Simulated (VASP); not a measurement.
System: MgBrF, a slab with vacuum.

```
Mg F Br
1.0
     3.48361    0.00000    0.00000
    -1.74180    3.01689    0.00000
     0.00000    0.00000   28.98756
Mg F Br
1 1 1
Cartesian
  0.0000 0.0000 9.2672
  0.0000 2.0113 10.0875
  1.7418 1.0056 7.6454
```

Base run:

| Property | Result |
| --- | --- |
| Program | VASP 6.6.1 |
| Functional | r2SCAN |
| Potentials or basis | VASP PAW PBE potentials, release 64 (Mg, F, Br) |
| Cutoff | 520 eV |
| k mesh | 12 × 12 × 1 |
| Occupations | gaussian, width 0.01 eV |
| Spin | no spin polarisation |

Its results: band gap on the k mesh 3.51 eV; largest force 0.046 eV/Å.

The run is repeated on the same cell with these changes: functional from r2SCAN to LDA; potentials or basis from VASP PAW PBE potentials, release 64 (Mg, F, Br) to VASP PAW LDA potentials, release 64 (Mg, F, Br). What comes out?

Band gap on the k mesh 2.72 eV; largest force 0.267 eV/Å.

Caveats: the PAW data sets were made with another functional, which shifts forces and pressure a little (at least some runs).

A k mesh can miss the band edges.

Wall times with 3 atoms in the input: LDA single point, 2.6 min; r2SCAN single point, 9.2 min. They ran on one MPI rank of Intel Xeon Platinum 8259CL (Skylake/Cascade Lake). Launch command: `mpirun -np 1 vasp_std > vasp.out`. Each time covers all that its run computed. The hosts were shared, so the times are rough.
